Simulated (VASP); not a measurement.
A run of VASP 6.6.1 is set up as follows.

File INCAR:

```
SYSTEM = GePbSe2
PREC = Accurate
ENCUT = 520
EDIFF = 1E-7
ISMEAR = -1
SIGMA = 0.02
LREAL = .FALSE.
LASPH = .TRUE.
NELM = 100
ALGO = Normal
ISIF = 2
LWAVE = .FALSE.
LCHARG = .FALSE.
GGA = PE
NBANDS = 28
```

KPOINTS

```
Automatic mesh
0
G
  4 4 4
  0 0 0
```

File POSCAR:

```
GePbSe2
1.0
    2.0796469279      1.2006847137      6.8689716582
   -2.0796469279      1.2006847137      6.8689716582
    0.0000000000     -2.4013694273      6.8689716582
Ge Pb Se
1 1 2
Direct
    0.9741213269     -0.0033114155      0.0117702092
    0.4876024972      0.4934808988      0.5096087351
    0.2848850381      0.2270425273      0.2725060105
    0.7738340734      0.7058898478      0.7579695452
```

Potentials or basis: VASP PAW PBE potentials, release 64 (Ge_d, Pb_d, Se).

Launch:

```sh
$ cat potpaw_PBE.64/Ge_d/POTCAR potpaw_PBE.64/Pb_d/POTCAR potpaw_PBE.64/Se/POTCAR > POTCAR
$ mpirun -np 1 vasp_std > vasp.out
```

(1) Predict the largest force.

(2) What does it give for the band gap on the k mesh?

(3) Estimate the pressure.

## Answers

(1) 0.243 eV/Å.

(2) 0.44 eV, direct.

(3) 1.7 GPa.

Caveat: the k points lie up to 0.44 Å⁻¹ apart; spin-orbit coupling is left out, which moves the levels of the heavy elements.

Cost: the PBE single point behind this (4 atoms in its input) took 4.7 min of wall time on one MPI rank of Intel Xeon Platinum 8488C (Sapphire Rapids). The host was shared with other jobs.
